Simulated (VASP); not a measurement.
Input of a VASP 6.6.1 run:

The input POSCAR:

```
CoSn3
1.0
    4.4935679012      0.0000000000      0.0000000000
    0.0000000000      4.4935679012      0.0000000000
    0.0000000000      0.0000000000      4.4935679012
Sn Co
3 1
Direct
    0.0000000000      0.5000000000      0.5000000000
    0.5000000000      0.0000000000      0.5000000000
    0.5000000000      0.5000000000      0.0000000000
    0.0000000000      0.0000000000      0.0000000000
```

The input INCAR.step1:

```
PREC = Accurate ; ENCUT = 520
ISMEAR = 0 ; SIGMA = 0.1
LREAL = False ; LASPH = True
NELM = 150 ; ISPIN = 2
MAGMOM = 0 0 0 2 ; LMAXMIX = 4
NBANDS = 38 ; GGA = PE
ALGO = Normal ; EDIFF = 1E-4
LWAVE = True ; LCHARG = False
```

File INCAR.step2:

```
PREC = Accurate ; ENCUT = 520
EDIFF = 1E-6 ; ISMEAR = 0
SIGMA = 0.1 ; LREAL = False
LASPH = True ; NELM = 150
ALGO = Normal ; ISIF = 2
LWAVE = False ; LCHARG = False
ISPIN = 2 ; MAGMOM = 0 0 0 2
LORBIT = 11 ; LMAXMIX = 4
METAGGA = R2SCAN ; LMIXTAU = True
NBANDS = 38 ; ISTART = 1
```

File KPOINTS:

```
regular mesh
0
Gamma
  10 10 10
```

Potentials or basis: VASP PAW PBE potentials, release 64 (Sn_d, Co).

The run is started by

```console
$ cat potpaw_PBE.64/Sn_d/POTCAR potpaw_PBE.64/Co/POTCAR > POTCAR
$ cp INCAR.step1 INCAR
$ mpirun -np 1 vasp_std > vasp.out
$ cp INCAR.step2 INCAR
$ mpirun -np 1 vasp_std > vasp.out
```

**Question.** Estimate the pressure.

**Answer.** -0.1 GPa.

**Question.** What does it give for the net moment?

**Answer.** 1.91 μB per cell.

Caveat: the PAW data sets were made with another functional, which shifts forces and pressure a little.

Time and hardware: the r2SCAN single point behind this (4 atoms in its input) needed 23 min (wall time) on one MPI rank of virtual AMD Turin. The host was shared, so the time is rough.
